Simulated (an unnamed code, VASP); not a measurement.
# NaLaMnMoO6: VASP beside the unnamed code

```xyz
10
Lattice="0.0000 3.8626 3.8626 3.8626 0.0000 3.8626 3.8626 3.8626 0.0000" Properties=species:S:1:pos:R:3 pbc="T T T"
Na    1.9313    1.9313    1.9313
La    5.7939    5.7939    5.7939
Mn    3.8626    3.8626    3.8626
Mo    0.0000    0.0000    0.0000
O     1.9574    3.8626    3.8626
O     3.8626    3.8626    1.9574
O     3.8626    1.9574    3.8626
O     3.8626    5.7678    3.8626
O     3.8626    3.8626    5.7678
O     5.7678    3.8626    3.8626
```

Alike in both runs: task relaxation of cell and atoms; functional BLYP; k mesh 5 × 5 × 5; occupations fermi-dirac, width 0.05 eV; collinear spin.

|  | VASP | unnamed code |
| --- | --- | --- |
| version | VASP 6.6.1 | unnamed code |
| potentials or method | VASP PAW PBE potentials, release 64 (Na_pv, La, Mn_pv, Mo_sv, O) | unnamed-code PAW |
| plane-wave cutoff (eV) | 600 | 420 |
| valence electrons in the cell | 81 | 85 |

The unnamed code gave:

| Quantity | Value |
| --- | --- |
| gap on the k mesh at the Fermi level, each at its own relaxed structure (eV) | none |
| net moment per atom (μB) | 0.12 |
| size of the moment on the site where the two differ most (μB) | 0.48 |
| relaxed volume (Å³/atom) | 11.93 |
| relaxed length of the cell vector where the two differ most in proportion (Å) | 5.525 |

Problem. Which values does VASP return?

Solution. gap on the k mesh at the Fermi level, each at its own relaxed structure (eV): none; net moment per atom (μB): 0.12; size of the moment on the site where the two differ most (μB): 0.73; relaxed volume (Å³/atom): 11.95; relaxed length of the cell vector where the two differ most in proportion (Å): 5.528.

VASP's potentials were made for PBE, not for BLYP. Site moments also hang on the region over which each program counts them. A gap of «none» marks a metal or a gap that the smearing closes. VASP's potentials hold 81 valence electrons a cell and the unnamed code's 85, so a difference there can come from the potentials and not from the codes.

Neither program's run includes spin-orbit coupling. Noted on the unnamed code's run: the plane-wave basis is chosen anew once the cell has moved, so the energies of steps on either side of that aren't comparable.

Cost of the runs:

|  | VASP | unnamed code |
| --- | --- | --- |
| wall time | not given | 20 s |
| run on | 1 core | 8 threads |
| processor | AMD EPYC (Zen 3) | Arm Neoverse V2 |
| launch command | `mpirun -np 1 vasp_std > vasp.out` | `dft run input.yaml --threads 8 --pin off --max-ram 20480MiB --backend cpu --events-out ev --progress --plain --runs-dir out` |

Each time is that of a single run on a host shared with other jobs, which can slow it. The unnamed code's time covers its whole relaxation, of 7 steps. The unnamed code was a development build.
